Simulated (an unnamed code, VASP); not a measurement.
**Two plane-wave programs on PbS**

POSCAR

```
PbS
1.0
    0.0000000000      3.3009774936      3.3009774936
    3.3009774936      0.0000000000      3.3009774936
    3.3009774936      3.3009774936      0.0000000000
Pb S
1 1
Direct
    0.0000000000      0.0000000000      0.0000000000
    0.2500000000      0.2500000000      0.2500000000
```

File INCAR.step1:

```
SYSTEM = PbS
PREC = Accurate
ENCUT = 520
EDIFF = 1E-5
ISMEAR = 0
SIGMA = 0.01
LREAL = .FALSE.
LASPH = .TRUE.
NELM = 100
ALGO = Normal
ISIF = 2
LWAVE = .TRUE.
LCHARG = .FALSE.
GGA = PE
NBANDS = 17
```

The input INCAR.step2:

```
SYSTEM = PbS
PREC = Accurate
ENCUT = 520
EDIFF = 1E-6
ISMEAR = 0
SIGMA = 0.01
LREAL = .FALSE.
LASPH = .TRUE.
NELM = 100
ALGO = Normal
ISIF = 2
LWAVE = .FALSE.
LCHARG = .FALSE.
METAGGA = R2SCAN
LHFCALC = .TRUE.
AEXX = 0.25
LMIXTAU = .TRUE.
PRECFOCK = Normal
ISTART = 1
NBANDS = 17
```

The input KPOINTS:

```
Automatic mesh
0
G
  4 4 4
  0 0 0
```

Input for the unnamed code:

```yaml
crystal:
  lattice:
    - [0.0, 3.3009774936, 3.3009774936]
    - [3.3009774936, 0.0, 3.3009774936]
    - [3.3009774936, 3.3009774936, 0.0]
  atoms:
    - { symbol: Pb, position: [0.0, 0.0, 0.0] }
    - { symbol: S, position: [0.25, 0.25, 0.25] }
kpoints:
  mp_grid: { grid: [4, 4, 4] }
  band_path:
    path:
      - [0.0, 0.0, 0.0]
      - [-0.5, -0.5, 0.0]
      - [-0.375, -0.375, 0.25]
      - [-0.375, 0.0, 0.375]
      - [0.0, 0.0, 0.5]
      - [-0.5, -0.25, 0.25]
      - [0.25, -0.5, -0.25]
      - [0.0, 0.5, 0.5]
    npoints: 1
hamiltonian:
  xc: r2scan0
scf:
  occupations: { method: fixed }
  n_extra_bands: 4
output:
  forces: true
  stress: true
  eigenvalues: true
```

Alike in both runs: task single point; functional r2SCAN0; k mesh 4 × 4 × 4; no spin polarisation.

```csv
,VASP,unnamed code
version,VASP 6.6.1,unnamed code
potentials or method,"VASP PAW PBE potentials, release 64 (Pb_d, S)","plane waves, PAW"
plane-wave cutoff (eV),520,500
occupations,"gaussian, width 0.01 eV",fixed
valence electrons in the cell,20,20
```

|  | VASP | unnamed code | unnamed code less VASP |
| --- | --- | --- | --- |
| gap on the k mesh at the Fermi level (eV) | 2.05 | 2.01 | -0.033 |
| pressure (GPa) | -0.5 | -0.3 | +0.14 |

VASP's potentials were made for PBE, not for r2SCAN0. The unnamed code's warnings: stress exchange threshold loose, stress scf threshold loose.

Spin-orbit coupling is off throughout.

Cost of the runs:

|  | unnamed code | VASP |
| --- | --- | --- |
| wall time | 45 s | not given |
| run on | 2 threads | 1 core |
| processor | Arm Neoverse V1 | Intel Xeon Platinum 8559C (Emerald Rapids) |
| launch command | `dft run input.yaml --threads 2 --pin off --max-ram 2211MiB --backend cpu --events-out ev --progress --plain --runs-dir out` | `mpirun -np 1 vasp_std > vasp.out` |

Each time is that of a single run on a shared host, so it is rough. A run may also have computed things that aren't shown. The unnamed code was a development build.
